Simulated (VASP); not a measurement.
# Mg3Sn2N2 (C2/m) in VASP: relaxation of cell and atoms with PBE

Aim: the relaxation of cell and atoms of Mg3Sn2N2 with PBE.

All numbers are computed with VASP 6.6.1; they aren't measurements. Logs are shortened: lines on timing, memory, paths and dates and some standing lists are left out, and cuts for length are marked.

## 1. The cell of the first run

Symmetry: C2/m, No. 12, monoclinic system. The conventional cell has a = 7.831 Å, b = 7.265 Å, c = 4.970 Å, α = 90.00°, β = 119.30°, γ = 90.00°. Mg (site symmetry 2) has 2 Mg at 2.38 to 2.44 Å and 2 Sn at 2.49 Å and 4 N at 2.71 to 2.86 Å within 3.1 Å. Mg (site symmetry 2/m) has 2 N at 1.48 Å within 2.0 Å. Within 3.8 Å of Sn (site symmetry 2) lie 10 Mg at 2.49 to 3.70 Å and 1 Sn at 2.62 Å and 4 N at 2.74 to 3.25 Å. Within 2.0 Å of N (site symmetry m) lie 1 Mg at 1.48 Å.

The cell was generated, and may not be a known phase.

## 2. Relaxation of cell and atoms, PBE

File INCAR:

```
SYSTEM = Mg3Sn2N2
  PREC = Accurate
  ENCUT = 600
  EDIFF = 1E-6
  ISMEAR = 0
  SIGMA = 0.2
  LREAL = .FALSE.
  LASPH = .TRUE.
  NELM = 100
  ALGO = Normal
  ISIF = 3
  LWAVE = .FALSE.
  LCHARG = .FALSE.
  GGA = PE
  IBRION = 2
  NSW = 36
  EDIFFG = -0.08
```

File KPOINTS:

```
regular mesh
0
G
  3 3 4
  0 0 0
```

File POSCAR:

```
Mg3Sn2N2
1.0
    3.9155029300     -3.6326810900      0.0000000000
    3.9155029300      3.6326810900      0.0000000000
   -2.4324435900      0.0000000000      4.3338844900
Mg Sn N
3 2 2
Direct
    0.1639137200      0.8360862800      0.0000000000
    0.8360862800      0.1639137200      0.0000000000
    0.5000000000      0.5000000000      0.0000000000
    0.8195681600      0.1804318400      0.5000000000
    0.1804318400      0.8195681600      0.5000000000
    0.6961699000      0.6961699000      0.0225392900
    0.3038301000      0.3038301000      0.9774607100
```

Potentials or basis: VASP PAW PBE potentials, release 64 (Mg, Sn_d, N).

On the command line:

```bash
$ cat potpaw_PBE.64/Mg/POTCAR potpaw_PBE.64/Sn_d/POTCAR potpaw_PBE.64/N/POTCAR > POTCAR
$ mpirun -np 1 vasp_std > vasp.out
```

OUTCAR:

```text
SYSTEM = Mg3Sn2N2
   PREC = Accurate
   ENCUT = 600
   EDIFF = 1E-6
   ISMEAR = 0
   LREAL = .FALSE.
   LASPH = .TRUE.
   NELM = 100
   ISIF = 3
   GGA = PE
   IBRION = 2
   NSW = 36
   EDIFFG = -0.08

 ion  position               nearest neighbor table
   1  0.164  0.836  0.000-   2 2.38   3 2.44   5 2.49   5 2.49   7 2.71   6 2.71   4 3.53   4 3.53
                             4 3.64   4 3.64
   2  0.836  0.164  0.000-   1 2.38   3 2.44   4 2.49   4 2.49   7 2.71   6 2.71   5 3.53   5 3.53
                             5 3.64   5 3.64
   3  0.500  0.500  0.000-   6 1.48   7 1.48   1 2.44   2 2.44   4 3.40   5 3.40   4 3.40   5 3.40
                             5 3.70   4 3.70   5 3.70   4 3.70
   4  0.820  0.180  0.500-   2 2.49   2 2.49   5 2.62   7 2.74   6 2.74   3 3.40   3 3.40   1 3.53
                             1 3.53   1 3.64   1 3.64   3 3.70   3 3.70
   5  0.180  0.820  0.500-   1 2.49   1 2.49   4 2.62   7 2.74   6 2.74   3 3.40   3 3.40   2 3.53
                             2 3.53   2 3.64   2 3.64   3 3.70   3 3.70
   6  0.696  0.696  0.023-   3 1.48   2 2.71   1 2.71   4 2.74   5 2.74
   7  0.304  0.304  0.977-   3 1.48   2 2.71   1 2.71   4 2.74   5 2.74

  LATTYP: Found a base centered monoclinic cell.
 ALAT       =     7.8310058600
 B/A-ratio  =     0.9277687068
 C/A-ratio  =     0.6346365718
 COS(beta)  =    -0.4894407591

  Lattice vectors:

 A1 = (   3.9155029300,  -3.6326810900,   0.0000000000)
 A2 = (   3.9155029300,   3.6326810900,   0.0000000000)
 A3 = (  -2.4324435900,   0.0000000000,   4.3338844900)

Analysis of symmetry for initial positions (statically):
=====================================================================
 Subroutine PRICEL returns:
 Original cell was already a primitive cell.

 Routine SETGRP: Setting up the symmetry group for a
 base centered monoclinic supercell.

 Subroutine GETGRP returns: Found  4 space group operations
 (whereof  4 operations were pure point group operations)
 out of a pool of  4 trial point group operations.

The static configuration has the point symmetry C_2h.

Analysis of symmetry for dynamics (positions and initial velocities):
=====================================================================
 Subroutine PRICEL returns:
 Original cell was already a primitive cell.

 Routine SETGRP: Setting up the symmetry group for a
 base centered monoclinic supercell.

 Subroutine GETGRP returns: Found  4 space group operations
 (whereof  4 operations were pure point group operations)
 out of a pool of  4 trial point group operations.

The dynamic configuration has the point symmetry C_2h.

 Subroutine INISYM returns: Found  4 space group operations
 (whereof  4 operations are pure point group operations),
 and found     1 'primitive' translations

----------------------------------------------------------------------------------------

                                     Primitive cell

  volume of cell :     123.2884

  direct lattice vectors                    reciprocal lattice vectors
     3.915502930 -3.632681090  0.000000000     0.127697516 -0.137639387  0.071671731
     3.915502930  3.632681090  0.000000000     0.127697516  0.137639387  0.071671731
    -2.432443590  0.000000000  4.333884490     0.000000000  0.000000000  0.230739883

  length of vectors
     5.341117401  5.341117401  4.969842713     0.200967892  0.200967892  0.230739883

  position of ions in fractional coordinates (direct lattice)
     0.163913720  0.836086280  0.000000000
     0.836086280  0.163913720  0.000000000
     0.500000000  0.500000000  0.000000000
     0.819568160  0.180431840  0.500000000
     0.180431840  0.819568160  0.500000000
     0.696169900  0.696169900  0.022539290
     0.303830100  0.303830100  0.977460710

  ion indices of the primitive-cell ions
   primitive index   ion index
                 1           1
                 2           2
                 3           3
                 4           4
                 5           5
                 6           6
                 7           7

----------------------------------------------------------------------------------------

 KPOINTS: regular mesh

Automatic generation of k-mesh.
 Grid dimensions read from file:
 generate k-points for:    3    3    4

 Generating k-lattice:

  Cartesian coordinates                     Fractional coordinates (reciprocal lattice)
     0.042565839 -0.045879796  0.023890577     0.333333333  0.000000000 -0.000000000
     0.042565839  0.045879796  0.023890577     0.000000000  0.333333333 -0.000000000
     0.000000000  0.000000000  0.057684971     0.000000000  0.000000000  0.250000000

  Length of vectors
     0.066989297  0.066989297  0.057684971

  Shift w.r.t. Gamma in fractional coordinates (k-lattice)
     0.000000000  0.000000000  0.000000000

 Subroutine IBZKPT returns following result:
 ===========================================

 Found     14 irreducible k-points:

 Following reciprocal coordinates:
            Coordinates               Weight
  0.000000  0.000000  0.000000      1.000000
  0.333333  0.000000 -0.000000      4.000000
  0.333333  0.333333 -0.000000      2.000000
 -0.333333  0.333333  0.000000      2.000000
  0.000000  0.000000  0.250000      2.000000
  0.333333  0.000000  0.250000      4.000000
 -0.333333 -0.000000  0.250000      4.000000
  0.333333  0.333333  0.250000      2.000000
 -0.333333  0.333333  0.250000      4.000000
 -0.333333 -0.333333  0.250000      2.000000
  0.000000  0.000000  0.500000      1.000000
  0.333333  0.000000  0.500000      4.000000
  0.333333  0.333333  0.500000      2.000000
 -0.333333  0.333333  0.500000      2.000000
   k-points           NKPTS =     14   k-points in BZ     NKDIM =     14   number of bands    NBANDS=     26
   number of dos      NEDOS =    301   number of ions     NIONS =      7
   total plane-waves  NPLWV =  92160
   dimension x,y,z NGX =    48 NGY =   48 NGZ =   40
   dimension x,y,z NGXF=    96 NGYF=   96 NGZF=   80
   ions per type =               3   2   2
   NGX,Y,Z   is equivalent  to a cutoff of  14.94, 14.94, 13.38 a.u.
   NGXF,Y,Z  is equivalent  to a cutoff of  29.88, 29.88, 26.76 a.u.
 SYSTEM =  Mg3Sn2N2
   PREC   = accura    normal or accurate (medium, high low for compatibility)
   ISTART =      0    job   : 0-new  1-cont  2-samecut
   ICHARG =      2    charge: 1-file 2-atom 10-const
   ISPIN  =      1    spin polarized calculation?
   LNONCOLLINEAR =      F non collinear calculations
   LSORBIT =      F    spin-orbit coupling
   LASPH  =      T    aspherical Exc in radial PAW
   ENCUT  =  600.0 eV  44.10 Ry    6.64 a.u.  10.67 10.67  9.93*2*pi/ulx,y,z
   NELM   =    100;   NELMIN=  2; NELMDL= -5     # of ELM steps
   EDIFF  = 0.1E-05   stopping-criterion for ELM
   LREAL  =      F    real-space projection
   EDIFFG = -.8E-01   stopping-criterion for IOM
   NSW    =     36    number of steps for IOM
   IBRION =      2    ionic relax: 0-MD 1-quasi-New 2-CG
   NFREE  =      1    steps in history (QN), initial steepest desc. (CG)
   ISIF   =      3    stress and relaxation
   ISYM   =      2    0-nonsym 1-usesym 2-fastsym
   POTIM  = 0.5000    time-step for ionic-motion
   TEBEG  =    0.0;   TEEND  =   0.0 temperature during run
   PSTRESS=    0.0 pullay stress
   NELECT =      44.0000    total number of electrons
   NUPDOWN=      -1.0000    fix difference up-down
   EMIN   =  10.00;   EMAX   =-10.00  energy-range for DOS
   EFERMI =   0.00;   METHOD = LEGACY
   ISMEAR =     0;   SIGMA  =   0.20  broadening in eV -4-tet -1-fermi 0-gaus
   EFERMI_NEDOS =   21; number of points for ismear=-14 and -15
   IALGO  =     38    algorithm
   IMIX   =      4    mixing-type and parameters
     AMIX     =   0.40;   BMIX     =  1.00
     AMIX_MAG =   1.60;   BMIX_MAG =  1.00
  volume/ion in A,a.u.               =      17.61       118.86
  Fermi-wavevector in a.u.,A,eV,Ry     =   1.161230  2.194407 18.346853  1.348456
  Thomas-Fermi vector in A             =   2.297804
   LORBIT       =      0    0 simple, 1 ext, 2 COOP (PROOUT), +10 PAW based schemes
   GGA     = PE    functional components
   LHFCALC =     F    Hartree Fock is set to
   AEXX    =    0.0000 exact exchange contribution
   IVDW    =     0    specifies the selected vdW correction
   LEPSILON=     F    determine dielectric tensor
   LRPA    =     F    only Hartree local field effects (RPA)
 conjugate gradient relaxation of ions
 non-spin polarized calculation
 Gauss-broadening in eV      SIGMA  =   0.20
  energy-cutoff  :      600.00
  volume of cell :      123.29
 maximum number of plane-waves:      4135
 NGX is ok and might be reduce to    48

--------------------------------------- Ionic step        1  -------------------------------------------

 number of electron      44.0000002 magnetization

 Free energy of the ion-electron system (eV)
  ---------------------------------------------------
  ext. energy  EPLUGINS =         0.00000000
  ---------------------------------------------------
  free energy    TOTEN  =       -15.45626688 eV

  energy without entropy =      -15.41327530  energy(sigma->0) =      -15.43477109

------------------------ aborting loop because EDIFF is reached ----------------------------------------

  FORCE on cell =-STRESS in cart. coord.  units (eV):
  Direction    XX          YY          ZZ          XY          YZ          ZX
  --------------------------------------------------------------------------------------
  -------------------------------------------------------------------------------------
  Total       50.3142008     16.2503377     14.0039687      0.0000000      0.0000000     -6.8289484
  in kB      653.8513229    211.1790438    181.9866624      0.0000000      0.0000000    -88.7446660
  external PRESSURE =     349.0056764 kB  Pullay stress =       0.0000000 kB
[... 104 lines left out ...]
  FREE ENERGIE OF THE ION-ELECTRON SYSTEM (eV)
  ---------------------------------------------------
  free  energy   TOTEN  =       -22.6348361938 eV

  energy  without entropy=      -22.5701219838  energy(sigma->0) =      -22.60247909

 E-fermi :   4.3044     XC(G=0):  -9.1544

 val. band max:        4.2675009944   @ k =  -0.3333  -0.0000   0.2500
 cond. band min:       4.4088085712   @ k =   0.3333   0.3333   0.2500
 fundamental gap:      0.1413075768
 Fermi energy:         4.3044423420

 k-point     1 :       0.0000    0.0000    0.0000
  band No.  band energies     occupation
      1     -17.3857      2.00000
      2     -17.3744      2.00000
      3     -17.3674      2.00000
      4     -17.3507      2.00000
      5     -17.3448      2.00000
      6     -17.3435      2.00000
[... 395 lines left out ...]
     25       6.7949      0.00000
     26       7.0954      0.00000

[... ionic steps 4 to 25 ...]

--------------------------------------- Ionic step       26  -------------------------------------------

 number of electron      43.9999998 magnetization

------------------------ aborting loop because EDIFF is reached ----------------------------------------
[... 77 lines left out ...]
--------------------------------------- Ionic step       28  -------------------------------------------

 number of electron      44.0000000 magnetization

 Free energy of the ion-electron system (eV)
  ---------------------------------------------------
  ext. energy  EPLUGINS =         0.00000000
  ---------------------------------------------------
  free energy    TOTEN  =       -29.44644706 eV

  energy without entropy =      -29.41584866  energy(sigma->0) =      -29.43114786

 E-fermi :   5.0484     XC(G=0):  -9.3093

 val. band max:        4.8852234763   @ k =   0.3333   0.3333   0.5000
 cond. band min:       5.0585148228   @ k =  -0.3333   0.3333   0.0000
 fundamental gap:      0.1732913464
 Fermi energy:         5.0483658533

 k-point     1 :       0.0000    0.0000    0.0000
  band No.  band energies     occupation
      1     -16.5020      2.00000
      2     -16.5006      2.00000
      3     -16.4748      2.00000
      4     -16.4525      2.00000
      5     -16.4359      2.00000
      6     -16.4259      2.00000
[... 429 lines left out ...]
  FREE ENERGIE OF THE ION-ELECTRON SYSTEM (eV)
  ---------------------------------------------------
  free  energy   TOTEN  =       -29.4464470570 eV

  energy  without entropy=      -29.4158486595  energy(sigma->0) =      -29.43114786

 reached required accuracy - stopping structural energy minimisation
```

Run time: 12 min. Hardware: 1 thread of Intel Xeon 6975P-C (Granite Rapids), shared host; peak memory 0.33 GiB.

What came out:

```
Free energy                           : -29.4464 eV
Relaxed volume                        : 19.63 Å³/atom
Relaxed cell                          : a = 5.721 Å, b = 5.721 Å, c = 6.013 Å, α = 113.00°, β = 113.00°, γ = 109.11°
Space group after relaxing (to 0.1 Å) : C2/m (No. 12)
Energy gained by relaxing             : 1998.6 meV/atom
Ionic steps                           : 28
Pressure after relaxing               : -0.1 GPa
Largest force after relaxing          : 0.054 eV/Å
Band gap on the k mesh                : zero (bands 22 and 23 overlap by 0.67 eV)
```

Forces on the atoms (eV/Å):
```
Mg   0.000  0.040  0.000
Mg   0.000 -0.040  0.000
Mg   0.000  0.000  0.000
Sn   0.000  0.054  0.000
Sn   0.000 -0.054  0.000
N    0.010  0.000 -0.019
N   -0.010  0.000  0.019
```

Stress tensor (GPa, compression positive):
```
-0.25  0.00  0.03
 0.00 -0.06  0.00
 0.03  0.00  0.09
```

Step by step:
```tsv
step	energy change (eV)	largest force (eV/Å)	pressure (GPa)	volume (Å³)
1	0.0000	20.5802	34.90	123.29
2	-7.1408	2.6482	-7.13	202.15
3	-7.1786	2.6228	-7.02	198.78
4	-7.2131	2.5873	-6.90	195.67
5	-7.9594	1.6059	-3.86	157.21
6	-8.0682	1.9039	2.54	139.70
7	-8.1559	1.4497	-1.60	148.43
8	-8.1570	1.6043	0.84	142.64
9	-8.1769	1.4947	-0.24	144.92
10	-10.4307	1.6273	-2.96	147.40
11	-11.7923	1.7101	-3.49	147.63
12	-11.1112	2.8047	3.19	139.06
13	-12.0906	2.2663	-2.53	146.19
14	-12.1384	2.3059	-2.07	145.43
15	-12.8498	1.7250	-0.45	140.39
16	-12.8504	1.8032	-0.34	140.23
17	-13.3158	1.2834	-0.07	137.71
18	-13.5284	1.1193	0.89	134.85
19	-13.7934	0.8300	0.36	135.69
20	-13.7954	0.8883	0.37	135.76
21	-13.9336	0.1947	-0.32	136.96
22	-13.9392	0.2326	-0.43	137.23
23	-13.9706	0.1942	0.60	136.04
24	-13.9718	0.2262	0.87	135.74
25	-13.9842	0.1590	-0.34	138.07
26	-13.9846	0.1623	-0.17	137.71
27	-13.9887	0.0811	-0.11	137.57
28	-13.9902	0.0541	-0.07	137.41
```

Final structure:
```xyz
7
Lattice="3.2105 -4.6608 -0.8364 3.2105 4.6608 -0.8364 -2.8009 0.0000 5.3211" Properties=species:S:1:pos:R:3 pbc="T T T"
Mg    3.2105    3.3171   -0.8364
Mg    3.2105   -3.3171   -0.8364
Mg    3.2105    0.0000   -0.8364
Sn    1.8101   -2.9235    1.8241
Sn    1.8101    2.9235    1.8241
N     5.2472    0.0000   -0.5214
N    -1.6270    0.0000    4.1697
```

Caveat: the k points lie up to 0.39 Å⁻¹ apart in the final cell, too coarse for converged energies and pressures of a metal; a cell axis changed by over 15 % at a fixed basis, so the end point is rough; spin-orbit coupling is left out, which moves the levels of the heavy elements; the relaxation stopped at a loose force limit of 0.08 eV/Å, so its end isn't a converged minimum.

The gap in the log of VASP goes by the Fermi energy; the results here count the filled bands.